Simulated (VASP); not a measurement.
# BiS (Pm-3m) in VASP: further runs

Runs on BiS. Level: PBE. Tasks: single point.

Program: VASP 6.6.1. These are calculated values, not measurements. Logs are shortened: lines on timing, memory, paths and dates and some standing lists are left out, and cuts for length are marked.

## Step 1: The cell of the first run

The structure is cubic, space group Pm-3m (No. 221). Conventional cell: a = 3.429 Å, b = 3.429 Å, c = 3.429 Å, α = 90.00°, β = 90.00°, γ = 90.00°. Bi (site symmetry m-3m) has 8 S at 2.97 Å and 6 Bi at 3.43 Å within 3.9 Å. Within 3.9 Å of S (site symmetry m-3m) lie 8 Bi at 2.97 Å and 6 S at 3.43 Å.

## Step 2: Single point, PBE

INCAR reads:

```
PREC = Accurate
ENCUT = 500
EDIFF = 1E-6
ISMEAR = 0
SIGMA = 0.05
LREAL = F
LASPH = T
NELM = 120
ALGO = Normal
ISIF = 2
LWAVE = F
LCHARG = F
GGA = PE
NBANDS = 18
GGA_COMPAT = F
```

KPOINTS reads:

```
regular mesh
0
Gamma
  10 10 10
```

POSCAR reads:

```
BiS
1.0
    3.4286292146      0.0000000000      0.0000000000
    0.0000000000      3.4286292146      0.0000000000
    0.0000000000      0.0000000000      3.4286292146
Bi S
1 1
Direct
    0.0000000000      0.0000000000      0.0000000000
    0.5000000000      0.5000000000      0.5000000000
```

Potentials or basis: VASP PAW PBE potentials, release 64 (Bi_d, S).

On the command line:

```console
$ cat potpaw_PBE.64/Bi_d/POTCAR potpaw_PBE.64/S/POTCAR > POTCAR
$ mpirun -np 1 vasp_std > vasp.out
```

OUTCAR:

```text
PREC = Accurate
   ENCUT = 500
   EDIFF = 1E-6
   ISMEAR = 0
   LREAL = F
   LASPH = T
   NELM = 120
   ISIF = 2
   GGA = PE

 ion  position               nearest neighbor table
   1  0.000  0.000  0.000-   2 2.97   2 2.97   2 2.97   2 2.97   2 2.97   2 2.97   2 2.97   2 2.97

   2  0.500  0.500  0.500-   1 2.97   1 2.97   1 2.97   1 2.97   1 2.97   1 2.97   1 2.97   1 2.97

  LATTYP: Found a simple cubic cell.
 ALAT       =     3.4286292146

  Lattice vectors:

 A1 = (   3.4286292146,   0.0000000000,   0.0000000000)
 A2 = (   0.0000000000,   3.4286292146,   0.0000000000)
 A3 = (   0.0000000000,   0.0000000000,   3.4286292146)

Analysis of symmetry for initial positions (statically):
=====================================================================
 Subroutine PRICEL returns:
 Original cell was already a primitive cell.

 Routine SETGRP: Setting up the symmetry group for a
 simple cubic supercell.

 Subroutine GETGRP returns: Found 48 space group operations
 (whereof 48 operations were pure point group operations)
 out of a pool of 48 trial point group operations.

The static configuration has the point symmetry O_h .

Analysis of symmetry for dynamics (positions and initial velocities):
=====================================================================
 Subroutine PRICEL returns:
 Original cell was already a primitive cell.

 Routine SETGRP: Setting up the symmetry group for a
 simple cubic supercell.

 Subroutine GETGRP returns: Found 48 space group operations
 (whereof 48 operations were pure point group operations)
 out of a pool of 48 trial point group operations.

The dynamic configuration has the point symmetry O_h .

 Subroutine INISYM returns: Found 48 space group operations
 (whereof 48 operations are pure point group operations),
 and found     1 'primitive' translations

----------------------------------------------------------------------------------------

                                     Primitive cell

  volume of cell :      40.3052

  direct lattice vectors                    reciprocal lattice vectors
     3.428629215  0.000000000  0.000000000     0.291661751  0.000000000  0.000000000
     0.000000000  3.428629215  0.000000000     0.000000000  0.291661751  0.000000000
     0.000000000  0.000000000  3.428629215     0.000000000  0.000000000  0.291661751

  length of vectors
     3.428629215  3.428629215  3.428629215     0.291661751  0.291661751  0.291661751

  position of ions in fractional coordinates (direct lattice)
     0.000000000  0.000000000  0.000000000
     0.500000000  0.500000000  0.500000000

  ion indices of the primitive-cell ions
   primitive index   ion index
                 1           1
                 2           2

----------------------------------------------------------------------------------------

 KPOINTS: regular mesh

Automatic generation of k-mesh.
 Grid dimensions read from file:
 generate k-points for:   10   10   10

 Generating k-lattice:

  Cartesian coordinates                     Fractional coordinates (reciprocal lattice)
     0.029166175  0.000000000  0.000000000     0.100000000  0.000000000  0.000000000
     0.000000000  0.029166175  0.000000000     0.000000000  0.100000000  0.000000000
     0.000000000  0.000000000  0.029166175     0.000000000  0.000000000  0.100000000

  Length of vectors
     0.029166175  0.029166175  0.029166175

  Shift w.r.t. Gamma in fractional coordinates (k-lattice)
     0.000000000  0.000000000  0.000000000

 Subroutine IBZKPT returns following result:
 ===========================================

 Found     56 irreducible k-points:

 Following reciprocal coordinates:
            Coordinates               Weight
  0.000000  0.000000  0.000000      1.000000
  0.100000  0.000000  0.000000      6.000000
  0.200000  0.000000  0.000000      6.000000
  0.300000  0.000000  0.000000      6.000000
  0.400000  0.000000  0.000000      6.000000
  0.500000  0.000000  0.000000      3.000000
[... 16 lines left out ...]
  0.200000  0.100000  0.100000     24.000000
  0.300000  0.100000  0.100000     24.000000
 [... further k-points ...]
   k-points           NKPTS =     56   k-points in BZ     NKDIM =     56   number of bands    NBANDS=     18
   number of dos      NEDOS =    301   number of ions     NIONS =      2
   total plane-waves  NPLWV =  21952
   dimension x,y,z NGX =    28 NGY =   28 NGZ =   28
   dimension x,y,z NGXF=    56 NGYF=   56 NGZF=   56
   ions per type =               1   1
   NGX,Y,Z   is equivalent  to a cutoff of  13.58, 13.58, 13.58 a.u.
   NGXF,Y,Z  is equivalent  to a cutoff of  27.15, 27.15, 27.15 a.u.
 SYSTEM =  unknown system
   PREC   = accura    normal or accurate (medium, high low for compatibility)
   ISTART =      0    job   : 0-new  1-cont  2-samecut
   ICHARG =      2    charge: 1-file 2-atom 10-const
   ISPIN  =      1    spin polarized calculation?
   LNONCOLLINEAR =      F non collinear calculations
   LSORBIT =      F    spin-orbit coupling
   LASPH  =      T    aspherical Exc in radial PAW
   ENCUT  =  500.0 eV  36.75 Ry    6.06 a.u.   6.25  6.25  6.25*2*pi/ulx,y,z
   NELM   =    120;   NELMIN=  2; NELMDL= -5     # of ELM steps
   EDIFF  = 0.1E-05   stopping-criterion for ELM
   LREAL  =      F    real-space projection
   EDIFFG = 0.1E-04   stopping-criterion for IOM
   NSW    =      0    number of steps for IOM
   IBRION =     -1    ionic relax: 0-MD 1-quasi-New 2-CG
   NFREE  =      0    steps in history (QN), initial steepest desc. (CG)
   ISIF   =      2    stress and relaxation
   ISYM   =      2    0-nonsym 1-usesym 2-fastsym
   POTIM  = 0.5000    time-step for ionic-motion
   TEBEG  =    0.0;   TEEND  =   0.0 temperature during run
   PSTRESS=    0.0 pullay stress
   NELECT =      21.0000    total number of electrons
   NUPDOWN=      -1.0000    fix difference up-down
   EMIN   =  10.00;   EMAX   =-10.00  energy-range for DOS
   EFERMI =   0.00;   METHOD = LEGACY
   ISMEAR =     0;   SIGMA  =   0.05  broadening in eV -4-tet -1-fermi 0-gaus
   EFERMI_NEDOS =   21; number of points for ismear=-14 and -15
   IALGO  =     38    algorithm
   IMIX   =      4    mixing-type and parameters
     AMIX     =   0.40;   BMIX     =  1.00
     AMIX_MAG =   1.60;   BMIX_MAG =  1.00
  volume/ion in A,a.u.               =      20.15       136.00
  Fermi-wavevector in a.u.,A,eV,Ry     =   1.317328  2.489390 23.610928  1.735354
  Thomas-Fermi vector in A             =   2.447377
   LORBIT       =      0    0 simple, 1 ext, 2 COOP (PROOUT), +10 PAW based schemes
   GGA     = PE    functional components
   LHFCALC =     F    Hartree Fock is set to
   AEXX    =    0.0000 exact exchange contribution
   IVDW    =     0    specifies the selected vdW correction
   LEPSILON=     F    determine dielectric tensor
   LRPA    =     F    only Hartree local field effects (RPA)
 non-spin polarized calculation
 Gauss-broadening in eV      SIGMA  =   0.05
  energy-cutoff  :      500.00
  volume of cell :       40.31
 maximum number of plane-waves:      1064
 NGX is ok and might be reduce to    28

 number of electron      20.9999994 magnetization

 Free energy of the ion-electron system (eV)
  ---------------------------------------------------
  ext. energy  EPLUGINS =         0.00000000
  ---------------------------------------------------
  free energy    TOTEN  =        -7.76856595 eV

  energy without entropy =       -7.76722365  energy(sigma->0) =       -7.76789480

 E-fermi :  10.2893     XC(G=0): -11.3110

 val. band max:       10.2674654808   @ k =   0.4000   0.3000   0.3000
 cond. band min:      10.2981520842   @ k =   0.5000   0.4000   0.3000
 fundamental gap:      0.0306866034
 Fermi energy:        10.2893284428

 k-point     1 :       0.0000    0.0000    0.0000
  band No.  band energies     occupation
      1     -13.6181      2.00000
      2     -13.6181      2.00000
      3     -13.4084      2.00000
      4     -13.4084      2.00000
      5     -13.4084      2.00000
      6      -6.2617      2.00000
[... 10 lines left out ...]
     17      21.9731      0.00000
     18      21.9731      0.00000

 k-point     2 :       0.1000    0.0000    0.0000
  band No.  band energies     occupation
      1     -13.6172      2.00000
      2     -13.6021      2.00000
      3     -13.4139      2.00000
      4     -13.4139      2.00000
      5     -13.4078      2.00000
      6      -6.1430      2.00000
[... 10 lines left out ...]
     17      21.7473      0.00000
     18      21.9572      0.00000

 k-point     3 :       0.2000    0.0000    0.0000
  band No.  band energies     occupation
      1     -13.6149      2.00000
      2     -13.5600      2.00000
      3     -13.4284      2.00000
      4     -13.4284      2.00000
      5     -13.4064      2.00000
      6      -5.7896      2.00000
[... 10 lines left out ...]
     17      21.7696      0.00000
     18      21.7745      0.00000

 k-point     4 :       0.3000    0.0000    0.0000
  band No.  band energies     occupation
      1     -13.6120      2.00000
      2     -13.5081      2.00000
      3     -13.4462      2.00000
      4     -13.4462      2.00000
      5     -13.4047      2.00000
      6      -5.2150      2.00000
[... 10 lines left out ...]
     17      21.8633      0.00000
     18      22.2760      0.00000

 k-point     5 :       0.4000    0.0000    0.0000
  band No.  band energies     occupation
      1     -13.6097      2.00000
      2     -13.4661      2.00000
      3     -13.4606      2.00000
      4     -13.4606      2.00000
      5     -13.4033      2.00000
      6      -4.4692      2.00000
[... 10 lines left out ...]
     17      21.8202      0.00000
     18      23.1429      0.00000

 k-point     6 :       0.5000    0.0000    0.0000
  band No.  band energies     occupation
      1     -13.6088      2.00000
      2     -13.4660      2.00000
      3     -13.4660      2.00000
      4     -13.4501      2.00000
      5     -13.4028      2.00000
      6      -3.9127      2.00000
[... 10 lines left out ...]
     17      23.6005      0.00000
     18      23.9097      0.00000

 k-point     7 :       0.1000    0.1000    0.0000
  band No.  band energies     occupation
      1     -13.6088      2.00000
      2     -13.5934      2.00000
      3     -13.4198      2.00000
      4     -13.4137      2.00000
      5     -13.4130      2.00000
      6      -6.0245      2.00000
[... 10 lines left out ...]
     17      21.0514      0.00000
     18      22.7354      0.00000

 k-point     8 :       0.2000    0.1000    0.0000
  band No.  band energies     occupation
      1     -13.6037      2.00000
      2     -13.5540      2.00000
      3     -13.4352      2.00000
      4     -13.4278      2.00000
      5     -13.4118      2.00000
      6      -5.6724      2.00000
[... 10 lines left out ...]
     17      20.5709      0.00000
     18      21.8988      0.00000
[... 229 lines left out ...]
     17      19.4423      0.00000
     18      22.6140      0.00000

 k-point    20 :       0.5000    0.4000    0.0000
  band No.  band energies     occupation
      1     -13.5499      2.00000
      2     -13.5314      2.00000
      3     -13.4576      2.00000
      4     -13.4516      2.00000
      5     -13.3586      2.00000
      6      -2.8737      2.00000
[... 10 lines left out ...]
     17      18.7640      0.00000
     18      22.9545      0.00000

 k-point    21 :       0.5000    0.5000    0.0000
  band No.  band energies     occupation
      1     -13.5586      2.00000
      2     -13.5271      2.00000
      3     -13.4567      2.00000
      4     -13.4567      2.00000
      5     -13.3450      2.00000
      6      -2.7242      2.00000
[... 10 lines left out ...]
     17      18.4584      0.00000
     18      24.3340      0.00000

 k-point    22 :       0.1000    0.1000    0.1000
  band No.  band energies     occupation
      1     -13.5926      2.00000
      2     -13.5926      2.00000
      3     -13.4202      2.00000
      4     -13.4187      2.00000
      5     -13.4187      2.00000
      6      -5.9064      2.00000
[... 10 lines left out ...]
     17      20.9711      0.00000
     18      22.3958      0.00000

 k-point    23 :       0.2000    0.1000    0.1000
  band No.  band energies     occupation
      1     -13.5904      2.00000
      2     -13.5501      2.00000
      3     -13.4354      2.00000
      4     -13.4335      2.00000
      5     -13.4175      2.00000
      6      -5.5560      2.00000
[... 10 lines left out ...]
     17      20.9714      0.00000
     18      22.4998      0.00000

 k-point    24 :       0.3000    0.1000    0.1000
  band No.  band energies     occupation
      1     -13.5876      2.00000
      2     -13.4976      2.00000
      3     -13.4545      2.00000
      4     -13.4519      2.00000
      5     -13.4155      2.00000
      6      -4.9888      2.00000
[... 10 lines left out ...]
     17      20.2738      0.00000
     18      22.3086      0.00000

 [... further k-points ...]

------------------------ aborting loop because EDIFF is reached ----------------------------------------

  FORCE on cell =-STRESS in cart. coord.  units (eV):
  Direction    XX          YY          ZZ          XY          YZ          ZX
  --------------------------------------------------------------------------------------
  -------------------------------------------------------------------------------------
  Total        3.1212894      3.1212894      3.1212894      0.0000000      0.0000000      0.0000000
  in kB      124.0746502    124.0746502    124.0746502      0.0000000      0.0000000      0.0000000
  external PRESSURE =     124.0746502 kB  Pullay stress =       0.0000000 kB

 VOLUME and BASIS-vectors are now :
 -----------------------------------------------------------------------------
  energy-cutoff  :      500.00
  volume of cell :       40.31
      direct lattice vectors                 reciprocal lattice vectors
     3.428629215  0.000000000  0.000000000     0.291661751  0.000000000  0.000000000
     0.000000000  3.428629215  0.000000000     0.000000000  0.291661751  0.000000000
     0.000000000  0.000000000  3.428629215     0.000000000  0.000000000  0.291661751

 POSITION                                       TOTAL-FORCE (eV/Angst)
 -----------------------------------------------------------------------------------
      0.00000      0.00000      0.00000         0.000000      0.000000      0.000000
      1.71431      1.71431      1.71431         0.000000      0.000000      0.000000
 -----------------------------------------------------------------------------------
    total drift:                               -0.000000      0.000000      0.000000

  FREE ENERGIE OF THE ION-ELECTRON SYSTEM (eV)
  ---------------------------------------------------
  free  energy   TOTEN  =        -7.7685659481 eV

  energy  without entropy=       -7.7672236499  energy(sigma->0) =       -7.76789480
```

Run time: 35 s. Hardware: 1 thread of Intel Xeon (Emerald Rapids), shared host; peak memory 0.18 GiB.

What came out:

- Free energy: -7.7686 eV
- Pressure: 12.4 GPa
- Band gap on the k mesh: zero (an odd number of electrons rules out a gap without spin polarisation)

Caveat: the cell stands under pressure; spin-orbit coupling is left out, which moves the levels of the heavy elements; an odd number of electrons without spin polarisation forces a metal; a magnetic or distorted state may lie lower.

## Step 3: Single point, PBE (21.83 Å³/atom)

This run uses another cell than the first one, of 21.83 Å³/atom.

INCAR reads:

```
PREC     = Accurate       # precision mode
ENCUT    = 500            # plane-wave cutoff, eV
EDIFF    = 1E-6           # SCF threshold, eV
ISMEAR   = 0              # smearing method
SIGMA    = 0.05           # smearing width, eV
LREAL    = False          # projectors in reciprocal space
LASPH    = True           # aspherical terms in the spheres
NELM     = 120            # most SCF steps
ALGO     = Normal         # electronic algorithm
ISIF     = 2              # what is computed and relaxed
LWAVE    = False          # write WAVECAR
LCHARG   = True           # write CHGCAR
GGA      = PE             # functional
LELF     = True           # ELF
LVHAR    = True         
NBANDS   = 18             # bands
GGA_COMPAT= False
```

KPOINTS is that of step 2.

POSCAR reads:

```
BiS
1.0
    3.5212308472      0.0000000000      0.0000000000
    0.0000000000      3.5212308472      0.0000000000
    0.0000000000      0.0000000000      3.5212308472
Bi S
1 1
Direct
    0.0000000000      0.0000000000      0.0000000000
    0.5000000000      0.5000000000      0.5000000000
```

Potentials or basis: VASP PAW PBE potentials, release 64 (Bi_d, S).

On the command line:

```console
$ cat potpaw_PBE.64/Bi_d/POTCAR potpaw_PBE.64/S/POTCAR > POTCAR
$ mpirun -np 1 vasp_std > vasp.out
```

It took 34 s on 1 thread of Intel Xeon Platinum 8259CL at 2.50GHz (Skylake/Cascade Lake), shared host; peak memory 0.17 GiB.

Results (log left out):

* Free energy: -7.9355 eV
* Pressure: 4.0 GPa
* Band gap on the k mesh: zero (an odd number of electrons rules out a gap without spin polarisation)

Levels at points of the mesh, in eV from the Fermi level:
| k point | band 8 | band 9 | band 10 | band 11 | band 12 | band 13 |
| --- | --- | --- | --- | --- | --- | --- |
| (0.00, 0.00, 0.00) | -3.42 | -3.42 | -3.42 | 3.60 | 3.60 | 4.70 |
| (0.50, 0.00, 0.00) | -1.94 | -1.94 | -1.91 | -1.76 | 1.58 | 1.58 |
| (0.50, 0.50, 0.00) | -6.76 | -6.76 | -1.65 | 2.49 | 2.49 | 3.51 |
| (0.50, 0.50, 0.50) | -4.22 | -4.22 | -4.22 | -3.06 | -3.06 | -3.06 |

Caveat: the cell stands under pressure; spin-orbit coupling is left out, which moves the levels of the heavy elements; an odd number of electrons without spin polarisation forces a metal; a magnetic or distorted state may lie lower.

The gap in the log of VASP goes by the Fermi energy; the results here count the filled bands.